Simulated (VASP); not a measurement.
# TaTe in VASP: notebook

TaTe is run at these levels: PBE; tasks: single point.

Everything below comes from runs of VASP 6.6.1. Logs are shortened: lines on timing, memory, paths and dates and some standing lists are left out, and cuts for length are marked.

## Step 1: The cell of the first run

The structure is cubic, space group Fm-3m (No. 225). Conventional cell: a = 5.729 Å, b = 5.729 Å, c = 5.729 Å, α = 90.00°, β = 90.00°, γ = 90.00°. Within 3.8 Å of Ta (site symmetry m-3m) lie 6 Te at 2.86 Å. Te (site symmetry m-3m) has 6 Ta at 2.86 Å within 3.8 Å.

## Step 2: Single point, PBE, collinear spin (23.50 Å³/atom)

Input file INCAR:

```
SYSTEM = TaTe
ALGO     = Normal         ! electronic algorithm
EDIFF    = 1E-6           ! SCF threshold, eV
ENCUT    = 520            ! plane-wave cutoff, eV
GGA      = PE             ! functional
ISIF     = 2              ! what is computed and relaxed
ISMEAR   = 0              ! smearing method
ISPIN    = 2              ! spin polarisation
LASPH    = .TRUE.         ! aspherical terms in the spheres
LCHARG   = .FALSE.        ! write CHGCAR
LMAXMIX  = 4              ! l up to which the mixer works
LORBIT   = 11             ! projections on sites
LREAL    = .FALSE.        ! projectors in reciprocal space
LWAVE    = .FALSE.        ! write WAVECAR
MAGMOM   = 0.3 0          ! initial moments
NBANDS   = 20             ! bands
NELM     = 150            ! most SCF steps
PREC     = Accurate       ! precision mode
SIGMA    = 0.05           ! smearing width, eV
```

Input file KPOINTS:

```
k-points
0
G
  10 10 10
  0 0 0
```

Input file POSCAR:

```
TaTe
1.0
    0.0000000000      2.8643384153      2.8643384153
    2.8643384153      0.0000000000      2.8643384153
    2.8643384153      2.8643384153      0.0000000000
Ta Te
1 1
Direct
    0.5000000000      0.5000000000      0.5000000000
    0.0000000000      0.0000000000      0.0000000000
```

Potentials or basis: VASP PAW PBE potentials, release 64 (Ta_pv, Te).

Run with:

```
> cat potpaw_PBE.64/Ta_pv/POTCAR potpaw_PBE.64/Te/POTCAR > POTCAR
> mpirun -np 1 vasp_std > vasp.out
```

OUTCAR:

```text
SYSTEM = TaTe
   EDIFF = 1E-6
   ENCUT = 520
   GGA = PE
   ISIF = 2
   ISMEAR = 0
   ISPIN = 2
   LASPH = .TRUE.
   LORBIT = 11
   LREAL = .FALSE.
   NELM = 150
   PREC = Accurate

 ion  position               nearest neighbor table
   1  0.500  0.500  0.500-   2 2.86   2 2.86   2 2.86   2 2.86   2 2.86   2 2.86
   2  0.000  0.000  0.000-   1 2.86   1 2.86   1 2.86   1 2.86   1 2.86   1 2.86

  LATTYP: Found a face centered cubic cell.
 ALAT       =     5.7286768306

  Lattice vectors:

 A1 = (   0.0000000000,   2.8643384153,   2.8643384153)
 A2 = (   2.8643384153,   0.0000000000,   2.8643384153)
 A3 = (   2.8643384153,   2.8643384153,   0.0000000000)

Analysis of symmetry for initial positions (statically):
=====================================================================
 Subroutine PRICEL returns:
 Original cell was already a primitive cell.

 Routine SETGRP: Setting up the symmetry group for a
 face centered cubic supercell.

 Subroutine GETGRP returns: Found 48 space group operations
 (whereof 48 operations were pure point group operations)
 out of a pool of 48 trial point group operations.

The static configuration has the point symmetry O_h .

Analysis of symmetry for dynamics (positions and initial velocities):
=====================================================================
 Subroutine PRICEL returns:
 Original cell was already a primitive cell.

 Routine SETGRP: Setting up the symmetry group for a
 face centered cubic supercell.

 Subroutine GETGRP returns: Found 48 space group operations
 (whereof 48 operations were pure point group operations)
 out of a pool of 48 trial point group operations.

The dynamic configuration has the point symmetry O_h .

Analysis of structural, dynamic, and magnetic symmetry:
=====================================================================
 Subroutine PRICEL returns:
 Original cell was already a primitive cell.

 Routine SETGRP: Setting up the symmetry group for a
 face centered cubic supercell.

 Subroutine GETGRP returns: Found 48 space group operations
 (whereof 48 operations were pure point group operations)
 out of a pool of 48 trial point group operations.

The overall configuration has the point symmetry O_h .

 Subroutine INISYM returns: Found 48 space group operations
 (whereof 48 operations are pure point group operations),
 and found     1 'primitive' translations

----------------------------------------------------------------------------------------

                                     Primitive cell

  volume of cell :      47.0006

  direct lattice vectors                    reciprocal lattice vectors
     0.000000000  2.864338415  2.864338415    -0.174560379  0.174560379  0.174560379
     2.864338415  0.000000000  2.864338415     0.174560379 -0.174560379  0.174560379
     2.864338415  2.864338415  0.000000000     0.174560379  0.174560379 -0.174560379

  length of vectors
     4.050786234  4.050786234  4.050786234     0.302347446  0.302347446  0.302347446

  position of ions in fractional coordinates (direct lattice)
     0.500000000  0.500000000  0.500000000
     0.000000000  0.000000000  0.000000000

  ion indices of the primitive-cell ions
   primitive index   ion index
                 1           1
                 2           2

----------------------------------------------------------------------------------------

 KPOINTS: k-points

Automatic generation of k-mesh.
 Grid dimensions read from file:
 generate k-points for:   10   10   10

 Generating k-lattice:

  Cartesian coordinates                     Fractional coordinates (reciprocal lattice)
    -0.017456038  0.017456038  0.017456038     0.100000000  0.000000000  0.000000000
     0.017456038 -0.017456038  0.017456038     0.000000000  0.100000000  0.000000000
     0.017456038  0.017456038 -0.017456038     0.000000000  0.000000000  0.100000000

  Length of vectors
     0.030234745  0.030234745  0.030234745

  Shift w.r.t. Gamma in fractional coordinates (k-lattice)
     0.000000000  0.000000000  0.000000000

 Subroutine IBZKPT returns following result:
 ===========================================

 Found     47 irreducible k-points:

 Following reciprocal coordinates:
            Coordinates               Weight
  0.000000  0.000000  0.000000      1.000000
  0.100000  0.000000  0.000000      8.000000
  0.200000  0.000000  0.000000      8.000000
  0.300000  0.000000  0.000000      8.000000
  0.400000  0.000000  0.000000      8.000000
  0.500000  0.000000  0.000000      4.000000
[... 16 lines left out ...]
  0.300000  0.300000  0.000000      6.000000
  0.400000  0.300000  0.000000     24.000000
 [... further k-points ...]
   k-points           NKPTS =     47   k-points in BZ     NKDIM =     47   number of bands    NBANDS=     20
   number of dos      NEDOS =    301   number of ions     NIONS =      2
   total plane-waves  NPLWV =  27000
   dimension x,y,z NGX =    30 NGY =   30 NGZ =   30
   dimension x,y,z NGXF=    60 NGYF=   60 NGZF=   60
   ions per type =               1   1
   NGX,Y,Z   is equivalent  to a cutoff of  12.31, 12.31, 12.31 a.u.
   NGXF,Y,Z  is equivalent  to a cutoff of  24.62, 24.62, 24.62 a.u.
 SYSTEM =  TaTe
   PREC   = accura    normal or accurate (medium, high low for compatibility)
   ISTART =      0    job   : 0-new  1-cont  2-samecut
   ICHARG =      2    charge: 1-file 2-atom 10-const
   ISPIN  =      2    spin polarized calculation?
   LNONCOLLINEAR =      F non collinear calculations
   LSORBIT =      F    spin-orbit coupling
   LASPH  =      T    aspherical Exc in radial PAW
   ENCUT  =  520.0 eV  38.22 Ry    6.18 a.u.   7.53  7.53  7.53*2*pi/ulx,y,z
   NELM   =    150;   NELMIN=  2; NELMDL= -5     # of ELM steps
   EDIFF  = 0.1E-05   stopping-criterion for ELM
   LREAL  =      F    real-space projection
   EDIFFG = 0.1E-04   stopping-criterion for IOM
   NSW    =      0    number of steps for IOM
   IBRION =     -1    ionic relax: 0-MD 1-quasi-New 2-CG
   NFREE  =      0    steps in history (QN), initial steepest desc. (CG)
   ISIF   =      2    stress and relaxation
   ISYM   =      2    0-nonsym 1-usesym 2-fastsym
   POTIM  = 0.5000    time-step for ionic-motion
   TEBEG  =    0.0;   TEEND  =   0.0 temperature during run
   PSTRESS=    0.0 pullay stress
   NELECT =      17.0000    total number of electrons
   NUPDOWN=      -1.0000    fix difference up-down
   EMIN   =  10.00;   EMAX   =-10.00  energy-range for DOS
   EFERMI =   0.00;   METHOD = LEGACY
   ISMEAR =     0;   SIGMA  =   0.05  broadening in eV -4-tet -1-fermi 0-gaus
   EFERMI_NEDOS =   21; number of points for ismear=-14 and -15
   IALGO  =     38    algorithm
   IMIX   =      4    mixing-type and parameters
     AMIX     =   0.40;   BMIX     =  1.00
     AMIX_MAG =   1.60;   BMIX_MAG =  1.00
  volume/ion in A,a.u.               =      23.50       158.59
  Fermi-wavevector in a.u.,A,eV,Ry     =   1.166425  2.204224 18.511369  1.360547
  Thomas-Fermi vector in A             =   2.302938
   LORBIT       =     11    0 simple, 1 ext, 2 COOP (PROOUT), +10 PAW based schemes
   GGA     = PE    functional components
   LHFCALC =     F    Hartree Fock is set to
   AEXX    =    0.0000 exact exchange contribution
   IVDW    =     0    specifies the selected vdW correction
   LEPSILON=     F    determine dielectric tensor
   LRPA    =     F    only Hartree local field effects (RPA)
 spin polarized calculation
 Gauss-broadening in eV      SIGMA  =   0.05
  energy-cutoff  :      520.00
  volume of cell :       47.00
 maximum number of plane-waves:      1295
   NGX = 15   NGY = 15   NGZ = 15

 number of electron      17.0000001 magnetization       0.2208110

 Free energy of the ion-electron system (eV)
  ---------------------------------------------------
  ext. energy  EPLUGINS =         0.00000000
  ---------------------------------------------------
  free energy    TOTEN  =       -13.34593206 eV

  energy without entropy =      -13.34125676  energy(sigma->0) =      -13.34359441

 E-fermi :   8.1053     XC(G=0): -10.9952

 val. band max:        8.1019364975   @ k =  -0.4000   0.2000   0.1000
 cond. band min:       8.1066855803   @ k =   0.3000   0.1000   0.0000
 fundamental gap:      0.0047490827
 Fermi energy:         8.1053138142

 spin component 1

 k-point     1 :       0.0000    0.0000    0.0000
  band No.  band energies     occupation
      1     -27.3918      1.00000
      2     -27.3918      1.00000
      3     -27.3918      1.00000
      4      -6.0871      1.00000
      5       6.3189      1.00000
      6       6.3189      1.00000
[... 12 lines left out ...]
     19      18.8577      0.00000
     20      18.8577      0.00000

 k-point     2 :       0.1000    0.0000    0.0000
  band No.  band energies     occupation
      1     -27.3964      1.00000
      2     -27.3920      1.00000
      3     -27.3920      1.00000
      4      -5.9659      1.00000
      5       5.0909      1.00000
      6       5.4628      1.00000
[... 12 lines left out ...]
     19      19.2373      0.00000
     20      19.9858      0.00000
[... 465 lines left out ...]
      3     -27.4027      1.00000
      4      -5.0318      1.00000
      5       2.0753      1.00000
      6       4.6984      1.00000
[... 12 lines left out ...]
     19      20.9656      0.00000
     20      21.0114      0.00000

 k-point    24 :       0.4000    0.3000    0.0000
  band No.  band energies     occupation
      1     -27.4239      1.00000
      2     -27.4054      1.00000
      3     -27.4042      1.00000
      4      -4.7833      1.00000
      5       1.8958      1.00000
      6       4.0173      1.00000
[... 12 lines left out ...]
     19      21.0045      0.00000
     20      21.2481      0.00000

 [... further k-points ...]

 spin component 2

 k-point     1 :       0.0000    0.0000    0.0000
  band No.  band energies     occupation
      1     -27.2971      1.00000
      2     -27.2971      1.00000
      3     -27.2971      1.00000
      4      -6.0620      1.00000
      5       6.3375      1.00000
      6       6.3375      1.00000
[... 12 lines left out ...]
     19      18.8997      0.00000
     20      18.8997      0.00000

 k-point     2 :       0.1000    0.0000    0.0000
  band No.  band energies     occupation
      1     -27.3016      1.00000
      2     -27.2973      1.00000
      3     -27.2973      1.00000
      4      -5.9415      1.00000
      5       5.1336      1.00000
      6       5.5188      1.00000
[... 12 lines left out ...]
     19      19.2932      0.00000
     20      20.0430      0.00000
[... 465 lines left out ...]
      3     -27.3079      1.00000
      4      -5.0125      1.00000
      5       2.1272      1.00000
      6       4.7340      1.00000
[... 12 lines left out ...]
     19      20.9984      0.00000
     20      21.0921      0.00000

 k-point    24 :       0.4000    0.3000    0.0000
  band No.  band energies     occupation
      1     -27.3292      1.00000
      2     -27.3107      1.00000
      3     -27.3095      1.00000
      4      -4.7652      1.00000
      5       1.9432      1.00000
      6       4.0612      1.00000
[... 12 lines left out ...]
     19      21.0843      0.00000
     20      21.2996      0.00000

 [... further k-points ...]

------------------------ aborting loop because EDIFF is reached ----------------------------------------

  FORCE on cell =-STRESS in cart. coord.  units (eV):
  Direction    XX          YY          ZZ          XY          YZ          ZX
  --------------------------------------------------------------------------------------
  -------------------------------------------------------------------------------------
  Total       -0.4952264     -0.4952264     -0.4952264     -0.0000000      0.0000000      0.0000000
  in kB      -16.8815154    -16.8815154    -16.8815154     -0.0000000      0.0000000      0.0000000
  external PRESSURE =     -16.8815154 kB  Pullay stress =       0.0000000 kB

 VOLUME and BASIS-vectors are now :
 -----------------------------------------------------------------------------
  energy-cutoff  :      520.00
  volume of cell :       47.00
      direct lattice vectors                 reciprocal lattice vectors
     0.000000000  2.864338415  2.864338415    -0.174560379  0.174560379  0.174560379
     2.864338415  0.000000000  2.864338415     0.174560379 -0.174560379  0.174560379
     2.864338415  2.864338415  0.000000000     0.174560379  0.174560379 -0.174560379

 POSITION                                       TOTAL-FORCE (eV/Angst)
 -----------------------------------------------------------------------------------
      2.86434      2.86434      2.86434        -0.000000     -0.000000     -0.000000
      0.00000      0.00000      0.00000         0.000000      0.000000      0.000000
 -----------------------------------------------------------------------------------
    total drift:                                0.000000     -0.000000      0.000000

  FREE ENERGIE OF THE ION-ELECTRON SYSTEM (eV)
  ---------------------------------------------------
  free  energy   TOTEN  =       -13.3459320603 eV

  energy  without entropy=      -13.3412567562  energy(sigma->0) =      -13.34359441

 total charge

# of ion       s       p       d       tot
------------------------------------------
    1        0.284   6.057   2.393   8.735
    2        1.327   2.028   0.125   3.480
--------------------------------------------------
tot          1.612   8.086   2.518  12.216

 magnetization (x)

# of ion       s       p       d       tot
------------------------------------------
    1        0.010   0.002   0.141   0.153
    2        0.001  -0.005   0.007   0.003
--------------------------------------------------
tot          0.011  -0.003   0.148   0.156
```

It took 47 s on 1 thread of AMD EPYC 9R45 (Zen 5), shared host; peak memory 0.2 GiB.

Results:

* Free energy: -13.3459 eV
* Pressure: -1.7 GPa
* Net moment: 0.22 μB per cell
* Site moments: Ta +0.15; Te +0.00 μB
* Valence electrons inside the program's atomic spheres: Ta 8.73; Te 3.48

Caveat: spin-orbit coupling is left out, which moves the levels of the heavy elements.

(Continued in part 2 of 2.)
